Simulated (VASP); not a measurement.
# In2O3 (R-3c) in VASP: further runs, part 2 of 2

VASP 6.6.1. The steps go on from the part before.

## 4. Single point, r2SCAN (strain -0.025 along x and y, +0.000 along z)

The input, POSCAR:

```
In2O3
1.0
    2.6850881739      1.5502363800      4.8534198843
   -2.6850881739      1.5502363800      4.8534198843
    0.0000000000     -3.1004727600      4.8534198843
In O
4 6
Direct
    0.3570704061      0.3570704061      0.3570704061
    0.1429295939      0.1429295939      0.1429295939
    0.6429295939      0.6429295939      0.6429295939
    0.8570704061      0.8570704061      0.8570704061
    0.5465740402      0.9534259598      0.2500000000
    0.2500000000      0.5465740402      0.9534259598
    0.9534259598      0.2500000000      0.5465740402
    0.4534259598      0.0465740402      0.7500000000
    0.7500000000      0.4534259598      0.0465740402
    0.0465740402      0.7500000000      0.4534259598
```

The input, INCAR.step1:

```
SYSTEM = In2O3
ALGO = Normal
EDIFF = 1E-4
ENCUT = 520
GGA = PE
ISMEAR = 0
LASPH = .True.
LCHARG = .False.
LREAL = .False.
LWAVE = .True.
NBANDS = 55
NELM = 60
PREC = Accurate
SIGMA = 0.05
```

The input, INCAR.step2:

```
SYSTEM = In2O3
ALGO = Normal
EDIFF = 1E-6
ENCUT = 520
ISIF = 2
ISMEAR = 0
ISTART = 1
LASPH = .True.
LCHARG = .False.
LMIXTAU = .True.
LREAL = .False.
LWAVE = .False.
METAGGA = R2SCAN
NBANDS = 55
NELM = 60
PREC = Accurate
SIGMA = 0.05
```

The input, KPOINTS:

```
k-points
0
Gamma
  6 6 6
  0 0 0
```

Potentials or basis: VASP PAW PBE potentials, release 64 (In_d, O).

Command:

```bash
$ cat potpaw_PBE.64/In_d/POTCAR potpaw_PBE.64/O/POTCAR > POTCAR
$ cp INCAR.step1 INCAR
$ mpirun -np 1 vasp_std > vasp.out
$ cp INCAR.step2 INCAR
$ mpirun -np 1 vasp_std > vasp.out
```

OUTCAR:

```text
SYSTEM = In2O3
   EDIFF = 1E-6
   ENCUT = 520
   ISIF = 2
   ISMEAR = 0
   ISTART = 1
   LASPH = .True.
   LREAL = .False.
   METAGGA = R2SCAN
   NELM = 60
   PREC = Accurate

 ion  position               nearest neighbor table
   1  0.357  0.357  0.357-  10 2.09   8 2.09   9 2.09   5 2.23   7 2.23   6 2.23   2 3.12   3 3.18
                             3 3.18   3 3.18   2 3.55   2 3.55   2 3.55   4 3.94   4 3.94   4 3.94
   2  0.143  0.143  0.143-   9 2.09   8 2.09  10 2.09   5 2.23   7 2.23   6 2.23   1 3.12   4 3.18
                             4 3.18   4 3.18   1 3.55   1 3.55   1 3.55   3 3.94   3 3.94   3 3.94
   3  0.643  0.643  0.643-   7 2.09   5 2.09   6 2.09   8 2.23   9 2.23  10 2.23   4 3.12   1 3.18
                             1 3.18   1 3.18   4 3.55   4 3.55   4 3.55   2 3.94   2 3.94   2 3.94
   4  0.857  0.857  0.857-   6 2.09   5 2.09   7 2.09   8 2.23   9 2.23  10 2.23   3 3.12   2 3.18
                             2 3.18   2 3.18   3 3.55   3 3.55   3 3.55   1 3.94   1 3.94   1 3.94
   5  0.547  0.953  0.250-   3 2.09   4 2.09   1 2.23   2 2.23
   6  0.250  0.547  0.953-   4 2.09   3 2.09   1 2.23   2 2.23
   7  0.953  0.250  0.547-   3 2.09   4 2.09   1 2.23   2 2.23
   8  0.453  0.047  0.750-   1 2.09   2 2.09   3 2.23   4 2.23
   9  0.750  0.453  0.047-   2 2.09   1 2.09   3 2.23   4 2.23
  10  0.047  0.750  0.453-   1 2.09   2 2.09   3 2.23   4 2.23

  LATTYP: Found a trigonal (rhomboedric) cell.
 ALAT       =     5.7592200782
 COS(alpha) =     0.5652698610

  Lattice vectors:

 A1 = (   2.6850881739,   1.5502363800,   4.8534198843)
 A2 = (  -2.6850881739,   1.5502363800,   4.8534198843)
 A3 = (   0.0000000000,  -3.1004727600,   4.8534198843)

Analysis of symmetry for initial positions (statically):
=====================================================================
 Subroutine PRICEL returns:
 Original cell was already a primitive cell.

 Routine SETGRP: Setting up the symmetry group for a
 trigonal (rhombohedral) supercell.

 Subroutine GETGRP returns: Found 12 space group operations
 (whereof  6 operations were pure point group operations)
 out of a pool of 12 trial point group operations.

The static configuration has the point symmetry S_6 .
[... 158 lines left out ...]
   AEXX    =    0.0000 exact exchange contribution
   IVDW    =     0    specifies the selected vdW correction
   LEPSILON=     F    determine dielectric tensor
   LRPA    =     F    only Hartree local field effects (RPA)
 non-spin polarized calculation
 Gauss-broadening in eV      SIGMA  =   0.05
  energy-cutoff  :      520.00
  volume of cell :      121.21
 maximum number of plane-waves:      3280
 NGX is ok and might be reduce to    48

 number of electron      88.0000010 magnetization

 Free energy of the ion-electron system (eV)
  ---------------------------------------------------
  ext. energy  EPLUGINS =         0.00000000
  ---------------------------------------------------
  free energy    TOTEN  =      -144.15797715 eV

  energy without entropy =     -144.15797715  energy(sigma->0) =     -144.15797715

 E-fermi :   6.0334     XC(G=0): -12.1683

 val. band max:        5.7878018709   @ k =   0.0000   0.0000   0.0000
 cond. band min:       7.9238835626   @ k =   0.0000   0.0000   0.0000
 fundamental gap:      2.1360816917
 Fermi energy:         6.0333502272

 k-point     1 :       0.0000    0.0000    0.0000
  band No.  band energies     occupation
      1     -13.1240      2.00000
      2     -12.1724      2.00000
      3     -12.1724      2.00000
      4     -11.9395      2.00000
      5     -11.9395      2.00000
      6     -11.9153      2.00000
[... 1381 lines left out ...]
     54      17.4530      0.00000
     55      18.1702      0.00000

 [... further k-points ...]
[... 5 lines left out ...]
  --------------------------------------------------------------------------------------
  -------------------------------------------------------------------------------------
  Total       10.8723648     10.8723648      5.8293228      0.0000000      0.0000000      0.0000000
  in kB      143.7073590    143.7073590     77.0500803      0.0000000      0.0000000      0.0000000
  external PRESSURE =     121.4882661 kB  Pullay stress =       0.0000000 kB

 VOLUME and BASIS-vectors are now :
 -----------------------------------------------------------------------------
  energy-cutoff  :      520.00
  volume of cell :      121.21
      direct lattice vectors                 reciprocal lattice vectors
     2.685088174  1.550236380  4.853419884     0.186213624  0.107510486  0.068680094
    -2.685088174  1.550236380  4.853419884    -0.186213624  0.107510486  0.068680094
     0.000000000 -3.100472760  4.853419884     0.000000000 -0.215020972  0.068680094

 POSITION                                       TOTAL-FORCE (eV/Angst)
 -----------------------------------------------------------------------------------
      0.00000      0.00000      5.19904         0.000000      0.000000     -0.131090
      0.00000      0.00000      2.08109         0.000000     -0.000000      0.131090
      0.00000      0.00000      9.36122         0.000000     -0.000000      0.131090
      0.00000      0.00000     12.47917         0.000000      0.000000     -0.131090
     -1.09243      1.55024      8.49348        -0.067807     -0.000000     -0.000000
     -0.79633     -1.72119      8.49348         0.033903     -0.058723     -0.000000
      1.88876      0.17096      8.49348         0.033903      0.058723     -0.000000
      1.09243     -1.55024      6.06677         0.067807     -0.000000     -0.000000
      0.79633      1.72119      6.06677        -0.033903      0.058723     -0.000000
     -1.88876     -0.17096      6.06677        -0.033903     -0.058723     -0.000000
 -----------------------------------------------------------------------------------
    total drift:                                0.000000     -0.000000      0.000000

  FREE ENERGIE OF THE ION-ELECTRON SYSTEM (eV)
  ---------------------------------------------------
  free  energy   TOTEN  =      -144.1579771529 eV

  energy  without entropy=     -144.1579771529  energy(sigma->0) =     -144.15797715
```

OUTCAR.step1:

```text
SYSTEM = In2O3
   EDIFF = 1E-4
   ENCUT = 520
   GGA = PE
   ISMEAR = 0
[... 1652 lines left out ...]
      1.88876      0.17096      8.49348         0.045381      0.078602     -0.000000
      1.09243     -1.55024      6.06677         0.090762     -0.000000      0.000000
      0.79633      1.72119      6.06677        -0.045381      0.078602     -0.000000
     -1.88876     -0.17096      6.06677        -0.045381     -0.078602     -0.000000
 -----------------------------------------------------------------------------------
    total drift:                                0.000000     -0.000000      0.000000

  FREE ENERGIE OF THE ION-ELECTRON SYSTEM (eV)
  ---------------------------------------------------
  free  energy   TOTEN  =       -54.8260240584 eV

  energy  without entropy=      -54.8260240584  energy(sigma->0) =      -54.82602406
```

OSZICAR.step1:

```text
N       E                     dE             d eps       ncg     rms          rms(c)
DAV:   1     0.128071555076E+04    0.12807E+04   -0.41402E+04  3639   0.234E+03
DAV:   2     0.196489852463E+03   -0.10842E+04   -0.10315E+04  3671   0.652E+02
DAV:   3    -0.447305231543E+02   -0.24122E+03   -0.23401E+03  3849   0.273E+02
DAV:   4    -0.646047710144E+02   -0.19874E+02   -0.19693E+02  4800   0.842E+01
DAV:   5    -0.650187225207E+02   -0.41395E+00   -0.41311E+00  4537   0.129E+01    0.244E+01
DAV:   6    -0.546787689174E+02    0.10340E+02   -0.36425E+01  5419   0.647E+01    0.189E+01
DAV:   7    -0.548831458830E+02   -0.20438E+00   -0.37643E+00  4097   0.111E+01    0.457E+00
DAV:   8    -0.548381527420E+02    0.44993E-01   -0.24194E-01  5520   0.348E+00    0.249E+00
DAV:   9    -0.548263258446E+02    0.11827E-01   -0.57209E-02  5505   0.278E+00    0.405E-01
DAV:  10    -0.548254057741E+02    0.92007E-03   -0.12582E-02  5073   0.115E+00    0.976E-02
DAV:  11    -0.548260709539E+02   -0.66518E-03   -0.21255E-03  4928   0.296E-01    0.119E-01
DAV:  12    -0.548260240584E+02    0.46896E-04   -0.58220E-04  3978   0.224E-01
   1 F= -.54826024E+02 E0= -.54826024E+02  d E =-.829739E-17
```

It took 41 min on 1 thread of Intel Xeon 8259CL, shared host; peak memory 0.45 GiB.

What came out:

```
Free energy            : -144.1580 eV
Pressure               : 12.1 GPa
Largest force          : 0.131 eV/Å
Band gap on the k mesh : 2.14 eV
```

Forces on the atoms (eV/Å):
```
In   0.000  0.000 -0.131
In   0.000  0.000  0.131
In   0.000  0.000  0.131
In   0.000  0.000 -0.131
O   -0.068  0.000  0.000
O    0.034 -0.059  0.000
O    0.034  0.059  0.000
O    0.068  0.000  0.000
O   -0.034  0.059  0.000
O   -0.034 -0.059  0.000
```

Stress tensor (GPa, compression positive):
```
14.37  0.00  0.00
 0.00 14.37  0.00
 0.00  0.00  7.71
```

Levels at points of the mesh, in eV from the valence-band top:
| k point | band 42 | band 43 | band 44 | band 45 | band 46 | band 47 |
| --- | --- | --- | --- | --- | --- | --- |
| (0.00, 0.00, 0.00) | -0.36 | 0.00 | 0.00 | 2.14 | 6.46 | 7.40 |
| (0.50, 0.00, 0.00) | -0.82 | -0.14 | -0.14 | 5.89 | 5.89 | 6.92 |
| (0.50, 0.50, 0.00) | -0.41 | -0.14 | -0.09 | 6.17 | 6.51 | 7.59 |
| (0.50, 0.50, 0.50) | -0.21 | -0.21 | -0.21 | 5.27 | 5.27 | 8.43 |

Caveat: the cell differs from its parent crystal (strain -0.025 along x and y, +0.000 along z); the stress differs along the axes, from 8 to 14 GPa; the PAW data sets were made with another functional, which shifts forces and pressure a little; spin-orbit coupling is left out, which moves the levels of the heavy elements.

## 5. Single point, r2SCAN (strain -0.025 along x and y, +0.025 along z)

POSCAR, as its differences from that of step 4:

```diff
@@ -2,5 +2,5 @@
 1.0
-    2.6850881739      1.5502363800      4.8534198843
-   -2.6850881739      1.5502363800      4.8534198843
-    0.0000000000     -3.1004727600      4.8534198843
+    2.6850881739      1.5502363800      4.9747553814
+   -2.6850881739      1.5502363800      4.9747553814
+    0.0000000000     -3.1004727600      4.9747553814
 In O
```

The input, INCAR.step1:

```
SYSTEM = In2O3
PREC     = Accurate       ! precision mode
ENCUT    = 520            ! plane-wave cutoff, eV
ISMEAR   = 0              ! smearing method
SIGMA    = 0.05           ! smearing width, eV
LREAL    = .False.        ! projectors in reciprocal space
LASPH    = .True.         ! aspherical terms in the spheres
NELM     = 60             ! most SCF steps
NBANDS   = 55             ! bands
GGA      = PE             ! functional
ALGO     = Normal         ! electronic algorithm
EDIFF    = 1E-4           ! SCF threshold, eV
LWAVE    = .True.         ! write WAVECAR
LCHARG   = .False.        ! write CHGCAR
```

The input, INCAR.step2:

```
SYSTEM = In2O3
PREC     = Accurate       ! precision mode
ENCUT    = 520            ! plane-wave cutoff, eV
EDIFF    = 1E-7           ! SCF threshold, eV
ISMEAR   = 0              ! smearing method
SIGMA    = 0.05           ! smearing width, eV
LREAL    = .False.        ! projectors in reciprocal space
LASPH    = .True.         ! aspherical terms in the spheres
NELM     = 60             ! most SCF steps
ALGO     = Normal         ! electronic algorithm
ISIF     = 2              ! what is computed and relaxed
LWAVE    = .False.        ! write WAVECAR
LCHARG   = .False.        ! write CHGCAR
METAGGA  = R2SCAN         ! meta-GGA
LMIXTAU  = .True.       
NBANDS   = 55             ! bands
ISTART   = 1
```

The input, KPOINTS:

```
Automatic mesh
0
Gamma
  6 6 6
  0 0 0
```

Command:

```bash
$ cat potpaw_PBE.64/In_d/POTCAR potpaw_PBE.64/O/POTCAR > POTCAR
$ cp INCAR.step1 INCAR
$ mpirun -np 1 vasp_std > vasp.out
$ cp INCAR.step2 INCAR
$ mpirun -np 1 vasp_std > vasp.out
```

It took 44 min on 1 thread of Intel Xeon 8259CL, shared host; peak memory 0.46 GiB.

Results (log left out):

| Quantity | Value |
| --- | --- |
| Free energy | -144.2364 eV |
| Pressure | 7.2 GPa |
| Largest force | 0.390 eV/Å |
| Band gap on the k mesh | 1.93 eV |

Forces on the atoms (eV/Å):
```
In   0.000  0.000 -0.390
In   0.000  0.000  0.390
In   0.000  0.000  0.390
In   0.000  0.000 -0.390
O   -0.107  0.000  0.000
O    0.054 -0.093  0.000
O    0.054  0.093  0.000
O    0.107  0.000  0.000
O   -0.054  0.093  0.000
O   -0.054 -0.093  0.000
```

Stress tensor (GPa, compression positive):
```
10.69  0.00  0.00
 0.00 10.69  0.00
 0.00  0.00  0.18
```

Levels at points of the mesh, in eV from the valence-band top:
```
           k point  band 42  band 43  band 44  band 45  band 46  band 47
(0.00, 0.00, 0.00)    -0.37     0.00     0.00     1.93     6.39     7.10
(0.50, 0.00, 0.00)    -0.84    -0.18    -0.18     5.67     5.67     6.71
(0.50, 0.50, 0.00)    -0.47    -0.19    -0.13     5.88     6.33     7.33
(0.50, 0.50, 0.50)    -0.19    -0.19    -0.19     5.07     5.07     8.14
```

Caveat: the cell differs from its parent crystal (strain -0.025 along x and y, +0.025 along z); the stress differs along the axes, from 0 to 11 GPa; the PAW data sets were made with another functional, which shifts forces and pressure a little; spin-orbit coupling is left out, which moves the levels of the heavy elements.

## 6. Summary

| cell | gap on the mesh (eV) | pressure (GPa) | largest force (eV/Å) |
| --- | --- | --- | --- |
| a = 5.512 Å, angles 56.7°, 10 atoms | 2.83 | 41.6 | 0.46 |
| a = 5.614 Å, angles 55.6°, 10 atoms | 2.63 | 33.5 | 0.12 |
| a = 5.759 Å, angles 55.6°, 10 atoms | 2.14 | 12.1 | 0.13 |
| a = 5.862 Å, angles 54.5°, 10 atoms | 1.93 | 7.2 | 0.39 |

Alike in all rows: task single point; level r2SCAN; potentials or basis VASP PAW PBE potentials, release 64 (In_d, O); no spin polarisation; k mesh 6 × 6 × 6; cutoff (eV) 520; smearing gaussian 0.05 eV.

Caveats: the PAW data sets were made with another functional, which shifts forces and pressure a little; spin-orbit coupling is left out, which moves the levels of the heavy elements; the stress differs along the axes, from 38 to 44 GPa (at least some runs); the stress differs along the axes, from 27 to 37 GPa (at least some runs); the stress differs along the axes, from 8 to 14 GPa (at least some runs); the stress differs along the axes, from 0 to 11 GPa (at least some runs).

Total energies depend on the potentials used, so only differences within one code and one set of settings carry meaning.
